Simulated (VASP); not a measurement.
# AgI (F-43m) in VASP: a series of runs

Runs on AgI. Level: LDA. Tasks: elastic constants.

All numbers are computed with VASP 6.6.1; they aren't measurements. Logs are shortened: lines on timing, memory, paths and dates and some standing lists are left out, and cuts for length are marked.

## (1) The cell of the first run

Symmetry: F-43m, No. 216, cubic system. The conventional cell has a = 5.923 Å, b = 5.923 Å, c = 5.923 Å, α = 90.00°, β = 90.00°, γ = 90.00°. Ag (site symmetry -43m) has 4 I at 2.56 Å within 3.4 Å. Within 3.4 Å of I (site symmetry -43m) lie 4 Ag at 2.56 Å.

## (2) Elastic constants, LDA

Contents of INCAR:

```
PREC = Accurate
ENCUT = 500
EDIFF = 1E-8
ISMEAR = 0
SIGMA = 0.01
LREAL = F
LASPH = T
NELM = 120
ALGO = Normal
ISIF = 3
LWAVE = F
LCHARG = T
IBRION = 6
NFREE = 2
POTIM = 0.015
NSW = 1
GGA_COMPAT = F
```

Contents of KPOINTS:

```
regular mesh
0
Gamma
  6 6 6
```

Contents of POSCAR:

```
AgI
1.0
    0.0000000000      2.9613355970      2.9613355970
    2.9613355970      0.0000000000      2.9613355970
    2.9613355970      2.9613355970      0.0000000000
Ag I
1 1
Direct
    0.0000000000      0.0000000000      0.0000000000
    0.7500000000      0.7500000000      0.7500000000
```

Potentials or basis: VASP PAW LDA potentials, release 64 (Ag, I).

Run with:

```bash
cat potpaw_LDA.64/Ag/POTCAR potpaw_LDA.64/I/POTCAR > POTCAR
mpirun -np 1 vasp_std > vasp.out
```

OUTCAR:

```text
PREC = Accurate
   ENCUT = 500
   EDIFF = 1E-8
   ISMEAR = 0
   LREAL = F
   LASPH = T
   NELM = 120
   ISIF = 3
   IBRION = 6
   NFREE = 2
   POTIM = 0.015
   NSW = 1

 ion  position               nearest neighbor table
   1  0.000  0.000  0.000-   2 2.56   2 2.56   2 2.56   2 2.56
   2  0.750  0.750  0.750-   1 2.56   1 2.56   1 2.56   1 2.56

  LATTYP: Found a face centered cubic cell.
 ALAT       =     5.9226711940

  Lattice vectors:

 A1 = (   0.0000000000,   2.9613355970,   2.9613355970)
 A2 = (   2.9613355970,   0.0000000000,   2.9613355970)
 A3 = (   2.9613355970,   2.9613355970,   0.0000000000)

Analysis of symmetry for initial positions (statically):
=====================================================================
 Subroutine PRICEL returns:
 Original cell was already a primitive cell.

 Routine SETGRP: Setting up the symmetry group for a
 face centered cubic supercell.

 Subroutine GETGRP returns: Found 24 space group operations
 (whereof 24 operations were pure point group operations)
 out of a pool of 48 trial point group operations.

The static configuration has the point symmetry T_d .

Analysis of symmetry for dynamics (positions and initial velocities):
=====================================================================
 Subroutine PRICEL returns:
 Original cell was already a primitive cell.

 Routine SETGRP: Setting up the symmetry group for a
 face centered cubic supercell.

 Subroutine GETGRP returns: Found 24 space group operations
 (whereof 24 operations were pure point group operations)
 out of a pool of 48 trial point group operations.

The dynamic configuration has the point symmetry T_d .

 Subroutine INISYM returns: Found 24 space group operations
 (whereof 24 operations are pure point group operations),
 and found     1 'primitive' translations

----------------------------------------------------------------------------------------

                                     Primitive cell

  volume of cell :      51.9389

  direct lattice vectors                    reciprocal lattice vectors
     0.000000000  2.961335597  2.961335597    -0.168842735  0.168842735  0.168842735
     2.961335597  0.000000000  2.961335597     0.168842735 -0.168842735  0.168842735
     2.961335597  2.961335597  0.000000000     0.168842735  0.168842735 -0.168842735

  length of vectors
     4.187960964  4.187960964  4.187960964     0.292444195  0.292444195  0.292444195

  position of ions in fractional coordinates (direct lattice)
     0.000000000  0.000000000  0.000000000
     0.750000000  0.750000000  0.750000000

  ion indices of the primitive-cell ions
   primitive index   ion index
                 1           1
                 2           2

----------------------------------------------------------------------------------------

 KPOINTS: regular mesh

Automatic generation of k-mesh.
 Grid dimensions read from file:
 generate k-points for:    6    6    6

 Generating k-lattice:

  Cartesian coordinates                     Fractional coordinates (reciprocal lattice)
    -0.028140456  0.028140456  0.028140456     0.166666667  0.000000000  0.000000000
     0.028140456 -0.028140456  0.028140456     0.000000000  0.166666667  0.000000000
     0.028140456  0.028140456 -0.028140456     0.000000000  0.000000000  0.166666667

  Length of vectors
     0.048740699  0.048740699  0.048740699

  Shift w.r.t. Gamma in fractional coordinates (k-lattice)
[... 96 lines left out ...]

  FORCE on cell =-STRESS in cart. coord.  units (eV):
  Direction    XX          YY          ZZ          XY          YZ          ZX
  --------------------------------------------------------------------------------------
  -------------------------------------------------------------------------------------
  Total        4.8521167      4.8521167      4.8521167      0.0000000      0.0000000      0.0000000
  in kB      149.6748884    149.6748884    149.6748884      0.0000000      0.0000000      0.0000000
  external PRESSURE =     149.6748884 kB  Pullay stress =       0.0000000 kB
[... 89 lines left out ...]
  FREE ENERGIE OF THE ION-ELECTRON SYSTEM (eV)
  ---------------------------------------------------
  free  energy   TOTEN  =        -5.5904294519 eV

  energy  without entropy=       -5.5904294519  energy(sigma->0) =       -5.59042945

[... ionic steps 4 to 14 ...]

--------------------------------------- Ionic step       15  -------------------------------------------

 number of electron      18.0000001 magnetization

------------------------ aborting loop because EDIFF is reached ----------------------------------------
[... 67 lines left out ...]
--------------------------------------- Ionic step       17  -------------------------------------------

 number of electron      18.0000003 magnetization

 Free energy of the ion-electron system (eV)
  ---------------------------------------------------
  ext. energy  EPLUGINS =         0.00000000
  ---------------------------------------------------
  free energy    TOTEN  =        -5.66617441 eV

  energy without entropy =       -5.66617441  energy(sigma->0) =       -5.66617441

 E-fermi :   6.6973     XC(G=0): -10.1348

 val. band max:        6.6006016116   @ k =   0.0000   0.0000   0.0000
 cond. band min:       7.7259972132   @ k =   0.0000   0.0000   0.0000
 fundamental gap:      1.1253956015
 Fermi energy:         6.6973112727

 k-point     1 :       0.0000    0.0000    0.0000
  band No.  band energies     occupation
      1      -8.1713      2.00000
      2       0.2537      2.00000
      3       0.2780      2.00000
      4       0.3031      2.00000
      5       1.8718      2.00000
      6       1.8723      2.00000
      7       6.5693      2.00000
      8       6.5852      2.00000
      9       6.6006      2.00000
     10       7.7260      0.00000
     11      11.6383      0.00000
     12      11.6392      0.00000
     13      11.6408      0.00000
[... 354 lines left out ...]
  band No.  band energies     occupation
      1      -7.5226      2.00000
      2       0.2682      2.00000
      3       0.5854      2.00000
      4       0.6549      2.00000
      5       1.8830      2.00000
      6       1.9337      2.00000
      7       2.3030      2.00000
      8       4.5274      2.00000
      9       4.8916      2.00000
     10       9.8937      0.00000
     11      11.5928      0.00000
     12      13.0534      0.00000
     13      13.6733      0.00000

 [... further k-points ...]
[... 5 lines left out ...]
  --------------------------------------------------------------------------------------
  -------------------------------------------------------------------------------------
  Total        4.8521327      4.8562258      4.8562258      0.0000000     -0.2224316      0.0000000
  in kB      149.6753821    149.8016442    149.8016442      0.0000000     -6.8614243      0.0000000
  external PRESSURE =     149.7595568 kB  Pullay stress =       0.0000000 kB
[... 17 lines left out ...]
  FREE ENERGIE OF THE ION-ELECTRON SYSTEM (eV)
  ---------------------------------------------------
  free  energy   TOTEN  =        -5.6661744104 eV

  energy  without entropy=       -5.6661744104  energy(sigma->0) =       -5.66617441

 INTERNAL STRAIN TENSORS FROM STRAINED CELLS
 ============================================

 INTERNAL STRAIN TENSOR FOR ION    1 for displacements in x,y,z  (eV/Angst):
          X           Y           Z          XY          YZ          ZX
  --------------------------------------------------------------------------------
  x     0.00000    -0.00000    -0.00000    -0.00000   -14.85612     0.00000
  y    -0.00000    -0.00000    -0.00000     0.00000    -0.00000   -14.85608
  z    -0.00000    -0.00000     0.00000   -14.85628     0.00000    -0.00000

 INTERNAL STRAIN TENSORS FROM DISPLACED ATOMS
 ============================================

 INTERNAL STRAIN TENSOR FOR ION    1 for displacements in x,y,z  (eV/Angst):
          X           Y           Z          XY          YZ          ZX
  --------------------------------------------------------------------------------
  x     0.00000    -0.00000    -0.00000     0.00000   -14.84627     0.00000
  y     0.00000    -0.00000     0.00000     0.00000     0.00000   -14.84627
  z    -0.00000    -0.00000     0.00000   -14.84627     0.00000     0.00000

 INTERNAL STRAIN TENSOR FOR ION    2 for displacements in x,y,z  (eV/Angst):
          X           Y           Z          XY          YZ          ZX
  --------------------------------------------------------------------------------
  x    -0.00000    -0.00000    -0.00000     0.00000    14.84462     0.00000
  y    -0.00000    -0.00000    -0.00000     0.00000     0.00000    14.84462
  z    -0.00000    -0.00000    -0.00000    14.84462     0.00000     0.00000

 Eigenvectors and eigenvalues of the dynamical matrix
 ----------------------------------------------------

   1 f  =    5.581317 THz    35.068450 2PiTHz  186.172703 cm-1    23.082463 meV
             X         Y         Z           dx          dy          dz
      0.000000  0.000000  0.000000     0.000000    0.735432    0.000000
      4.442003  4.442003  4.442003     0.000000   -0.677599    0.000000
[... 21 lines left out ...]
   6 f/i=    0.001785 THz     0.011214 2PiTHz    0.059533 cm-1     0.007381 meV
             X         Y         Z           dx          dy          dz
      0.000000  0.000000  0.000000     0.000000    0.000000   -0.677599
      4.442003  4.442003  4.442003     0.000000    0.000000   -0.735432

--------------------------------------------------------------------------------------------------------

 ELASTIC MODULI CONTR FROM IONIC RELAXATION (kBar)
 Direction    XX          YY          ZZ          XY          YZ          ZX
 --------------------------------------------------------------------------------
 XX          -0.0000      0.0000      0.0000     -0.0000      0.0000      0.0000
 YY           0.0000     -0.0000      0.0000     -0.0000     -0.0000     -0.0000
 ZZ           0.0000      0.0000     -0.0000      0.0000     -0.0000      0.0000
 XY          -0.0000     -0.0000      0.0000   -914.8149     -0.0000      0.0000
 YZ           0.0000     -0.0000     -0.0000     -0.0000   -914.8149     -0.0000
 ZX           0.0000     -0.0000      0.0000      0.0000     -0.0000   -914.8149
 --------------------------------------------------------------------------------

 TOTAL ELASTIC MODULI (kBar)
 Direction    XX          YY          ZZ          XY          YZ          ZX
 --------------------------------------------------------------------------------
 XX         878.8088    999.5062    999.5062     -0.0000      0.0000      0.0000
 YY         999.5062    878.8088    999.5062     -0.0000     -0.0000     -0.0000
 ZZ         999.5062    999.5062    878.8088      0.0000      0.0000      0.0000
 XY          -0.0000     -0.0000      0.0000   -114.9970     -0.0000      0.0000
 YZ           0.0000     -0.0000      0.0000     -0.0000   -114.9970     -0.0000
 ZX           0.0000     -0.0000      0.0000      0.0000     -0.0000   -114.9970
 --------------------------------------------------------------------------------
```

It took 2 min on 1 thread of Intel Xeon 6975P-C (Granite Rapids), shared host; peak memory 0.22 GiB.

What came out:

```
Elastic constants C11, C12, C44                         : 103, 115, -11 GPa
Voigt bulk modulus                                      : 111 GPa
Highest phonon frequency at Γ, LO-TO splitting left out : 186 cm⁻¹
```

Phonon frequencies in cm⁻¹ (negative: imaginary):
```
              q point        frequencies
(0.000, 0.000, 0.000)  0 0 0 186 186 186
```

Elastic tensor in Voigt notation (GPa, in the Cartesian axes of the cell as first typed):
```
103 115 115   0   0   0
115 103 115   0   0   0
115 115 103   0   0   0
  0   0   0 -11   0   0
  0   0   0   0 -11   0
  0   0   0   0   0 -11
```

Clamped-ion elastic tensor (GPa):
```
103 115 115   0   0   0
115 103 115   0   0   0
115 115 103   0   0   0
  0   0   0  80   0   0
  0   0   0   0  80   0
  0   0   0   0   0  80
```

On the elastic constants: the cell is under a pressure of 15.0 GPa, the mean of the first three numbers on OUTCAR's first "in kB" line. By convention, VASP's IBRION = 6 tables give the curvature of the energy in logarithmic strain, while the moduli and stability follow from the slopes of stress against strain. In a stressed cell the two differ by the pressure in the nine constants of the upper-left block (C11, C12, …, C33). So 15.0 GPa was added to those nine, and the others, such as C44, are unchanged. That makes C11 103 GPa in place of 88, and the Voigt bulk modulus 111 GPa in place of 96. The table in the OUTCAR excerpt is as VASP printed it.

Caveat: the cell is under stress, which shifts elastic constants; the elastic tensor has a negative eigenvalue, so either the cell is unstable as it stands or the mesh is too thin; spin-orbit coupling is left out, which moves the levels of the heavy elements.

## (3) Elastic constants, LDA

This run uses another cell than the first one, of 27.30 Å³/atom.

Contents of INCAR:

```
PREC = Accurate
ENCUT = 500
EDIFF = 1E-8
ISMEAR = 0
SIGMA = 0.01
LREAL = False
LASPH = True
NELM = 120
ALGO = Normal
ISIF = 3
LWAVE = False
LCHARG = True
GGA = CA
IBRION = 6
NFREE = 2
POTIM = 0.015
NSW = 1
GGA_COMPAT = False
```

Contents of KPOINTS:

```
Automatic mesh
0
Gamma
  6 6 6
```

Contents of POSCAR:

```
AgI
1.0
    0.0000000000      3.0109725104      3.0109725104
    3.0109725104      0.0000000000      3.0109725104
    3.0109725104      3.0109725104      0.0000000000
Ag I
1 1
Direct
    0.0000000000      0.0000000000      0.0000000000
    0.7500000000      0.7500000000      0.7500000000
```

Potentials or basis: VASP PAW LDA potentials, release 64 (Ag, I).

Run with:

```bash
cat potpaw_LDA.64/Ag/POTCAR potpaw_LDA.64/I/POTCAR > POTCAR
mpirun -np 1 vasp_std > vasp.out
```

Run time: 2.1 min. Hardware: 1 thread of Intel Xeon 6975P-C (Granite Rapids), shared host; peak memory 0.22 GiB.

Results (log left out):

| Property | Result |
| --- | --- |
| Elastic constants C11, C12, C44 | 85, 91, -4 GPa |
| Voigt bulk modulus | 89 GPa |
| Highest phonon frequency at Γ, LO-TO splitting left out | 169 cm⁻¹ |

Phonon frequencies in cm⁻¹ (negative: imaginary):
```csv
q point,frequencies
"(0.000, 0.000, 0.000)",0 0 0 169 169 169
```

Elastic tensor in Voigt notation (GPa, in the Cartesian axes of the cell as first typed):
```
85 91 91  0  0  0
91 85 91  0  0  0
91 91 85  0  0  0
 0  0  0 -4  0  0
 0  0  0  0 -4  0
 0  0  0  0  0 -4
```

Clamped-ion elastic tensor (GPa):
```
85 91 91  0  0  0
91 85 91  0  0  0
91 91 85  0  0  0
 0  0  0 66  0  0
 0  0  0  0 66  0
 0  0  0  0  0 66
```

On the elastic constants: here the cell is under a pressure of 10.0 GPa, so 10.0 GPa was added to the nine constants of the upper-left block (C11, C12, …, C33). That makes C11 85 GPa in place of 75, and the Voigt bulk modulus 89 GPa in place of 79.

Caveat: the cell is under stress, which shifts elastic constants; the elastic tensor has a negative eigenvalue, so either the cell is unstable as it stands or the mesh is too thin; spin-orbit coupling is left out, which moves the levels of the heavy elements.

## (4) Elastic constants, LDA

This run uses another cell than the first one, of 28.32 Å³/atom.

Contents of INCAR:

```
ALGO = Normal
EDIFF = 1E-8
ENCUT = 500
GGA = CA
GGA_COMPAT = False
IBRION = 6
ISIF = 3
ISMEAR = 0
LASPH = True
LCHARG = False
LREAL = False
LWAVE = False
NELM = 120
NFREE = 2
NSW = 1
POTIM = 0.015
PREC = Accurate
SIGMA = 0.01
```

Contents of KPOINTS:

```
k-points
0
Gamma
  6 6 6
```

Contents of POSCAR:

```
AgI
1.0
    0.0000000000      3.0479546085      3.0479546085
    3.0479546085      0.0000000000      3.0479546085
    3.0479546085      3.0479546085      0.0000000000
Ag I
1 1
Direct
    0.0000000000      0.0000000000      0.0000000000
    0.7500000000      0.7500000000      0.7500000000
```

Run with:

```bash
cat potpaw_LDA.64/Ag/POTCAR potpaw_LDA.64/I/POTCAR > POTCAR
mpirun -np 1 vasp_std > vasp.out
```

Run time: 2.4 min. Hardware: 1 thread of Intel Xeon 6975P-C (Granite Rapids), shared host; peak memory 0.22 GiB.

It converged, with:

* Elastic constants C11, C12, C44: 74, 76, 1 GPa
* Voigt bulk modulus: 75 GPa
* Highest phonon frequency at Γ, LO-TO splitting left out: 156 cm⁻¹

Phonon frequencies in cm⁻¹ (negative: imaginary):
```tsv
q point	frequencies
(0.000, 0.000, 0.000)	0 0 0 156 156 156
```

Elastic tensor in Voigt notation (GPa, in the Cartesian axes of the cell as first typed):
```
74 76 76  0  0  0
76 74 76  0  0  0
76 76 74  0  0  0
 0  0  0  1  0  0
 0  0  0  0  1  0
 0  0  0  0  0  1
```

Clamped-ion elastic tensor (GPa):
```
74 76 76  0  0  0
76 74 76  0  0  0
76 76 74  0  0  0
 0  0  0 57  0  0
 0  0  0  0 57  0
 0  0  0  0  0 57
```

On the elastic constants: here the cell is under a pressure of 7.0 GPa, so 7.0 GPa was added to the nine constants of the upper-left block (C11, C12, …, C33). That makes C11 74 GPa in place of 67, and the Voigt bulk modulus 75 GPa in place of 68.

Caveat: the cell is under stress, which shifts elastic constants; the elastic tensor has a negative eigenvalue, so either the cell is unstable as it stands or the mesh is too thin; spin-orbit coupling is left out, which moves the levels of the heavy elements.

## (5) Elastic constants, LDA

This run uses another cell than the first one, of 29.57 Å³/atom.

Contents of INCAR:

```
SYSTEM = AgI
PREC = Accurate ; ENCUT = 500
EDIFF = 1E-8 ; ISMEAR = 0
SIGMA = 0.01 ; LREAL = .FALSE.
LASPH = .TRUE. ; NELM = 120
ALGO = Normal ; ISIF = 3
LWAVE = .FALSE. ; LCHARG = .FALSE.
GGA = CA ; NBANDS = 16
IBRION = 6 ; NFREE = 2
POTIM = 0.015 ; NSW = 1
GGA_COMPAT = .FALSE.
```

Contents of KPOINTS:

```
Automatic mesh
0
G
  6 6 6
  0 0 0
```

Contents of POSCAR:

```
AgI
1.0
    0.0000000000      3.0924291734      3.0924291734
    3.0924291734      0.0000000000      3.0924291734
    3.0924291734      3.0924291734      0.0000000000
Ag I
1 1
Direct
    0.0000000000      0.0000000000      0.0000000000
    0.7500000000      0.7500000000      0.7500000000
```

Run with:

```bash
cat potpaw_LDA.64/Ag/POTCAR potpaw_LDA.64/I/POTCAR > POTCAR
mpirun -np 1 vasp_std > vasp.out
```

It took 2.8 min on 1 thread of Intel Xeon 6975P-C (Granite Rapids), shared host; peak memory 0.23 GiB.

Results (log left out):

```
Elastic constants C11, C12, C44                         : 63, 61, 5 GPa
Voigt bulk modulus                                      : 61 GPa
Highest phonon frequency at Γ, LO-TO splitting left out : 142 cm⁻¹
```

Phonon frequencies in cm⁻¹ (negative: imaginary):
```tsv
q point	frequencies
(0.000, 0.000, 0.000)	0 0 0 142 142 142
```

Elastic tensor in Voigt notation (GPa, in the Cartesian axes of the cell as first typed):
```
63 61 61  0  0  0
61 63 61  0  0  0
61 61 63  0  0  0
 0  0  0  5  0  0
 0  0  0  0  5  0
 0  0  0  0  0  5
```

Clamped-ion elastic tensor (GPa):
```
63 61 61  0  0  0
61 63 61  0  0  0
61 61 63  0  0  0
 0  0  0 47  0  0
 0  0  0  0 47  0
 0  0  0  0  0 47
```

On the elastic constants: here the cell is under a pressure of 4.0 GPa, so 4.0 GPa was added to the nine constants of the upper-left block (C11, C12, …, C33). That makes C11 63 GPa in place of 59, and the Voigt bulk modulus 61 GPa in place of 57.

Caveat: the cell is under stress, which shifts elastic constants; spin-orbit coupling is left out, which moves the levels of the heavy elements.

## (6) Elastic constants, LDA

This run uses another cell than the first one, of 30.64 Å³/atom.

Contents of INCAR:

```
  ALGO = Normal
  EDIFF = 1E-8
  ENCUT = 500
  GGA_COMPAT = F
  IBRION = 6
  ISIF = 3
  ISMEAR = 0
  LASPH = T
  LCHARG = F
  LREAL = F
  LWAVE = F
  NELM = 120
  NFREE = 2
  NSW = 1
  POTIM = 0.015
  PREC = Accurate
  SIGMA = 0.01
```

Contents of KPOINTS:

```
k-points
0
Gamma
  6 6 6
```

Contents of POSCAR:

```
AgI
1.0
    0.0000000000      3.1292000066      3.1292000066
    3.1292000066      0.0000000000      3.1292000066
    3.1292000066      3.1292000066      0.0000000000
Ag I
1 1
Direct
    0.0000000000      0.0000000000      0.0000000000
    0.7500000000      0.7500000000      0.7500000000
```

Potentials or basis: VASP PAW LDA potentials, release 64 (Ag, I).

Run with:

```bash
cat potpaw_LDA.64/Ag/POTCAR potpaw_LDA.64/I/POTCAR > POTCAR
mpirun -np 1 vasp_std > vasp.out
```

Run time: 2.3 min. Hardware: 1 thread of Intel Xeon 6975P-C (Granite Rapids), shared host; peak memory 0.22 GiB.

It converged, with:

```
Elastic constants C11, C12, C44                         : 55, 50, 8 GPa
Voigt bulk modulus                                      : 51 GPa
Highest phonon frequency at Γ, LO-TO splitting left out : 131 cm⁻¹
```

Phonon frequencies in cm⁻¹ (negative: imaginary):
```
              q point        frequencies
(0.000, 0.000, 0.000)  0 0 0 131 131 131
```

Elastic tensor in Voigt notation (GPa, in the Cartesian axes of the cell as first typed):
```
55 50 50  0  0  0
50 55 50  0  0  0
50 50 55  0  0  0
 0  0  0  8  0  0
 0  0  0  0  8  0
 0  0  0  0  0  8
```

Clamped-ion elastic tensor (GPa):
```
55 50 50  0  0  0
50 55 50  0  0  0
50 50 55  0  0  0
 0  0  0 41  0  0
 0  0  0  0 41  0
 0  0  0  0  0 41
```

On the elastic constants: here the cell is under a pressure of 2.0 GPa, so 2.0 GPa was added to the nine constants of the upper-left block (C11, C12, …, C33). That makes C11 55 GPa in place of 53, and the Voigt bulk modulus 51 GPa in place of 49.

Caveat: the cell is under stress, which shifts elastic constants; spin-orbit coupling is left out, which moves the levels of the heavy elements.
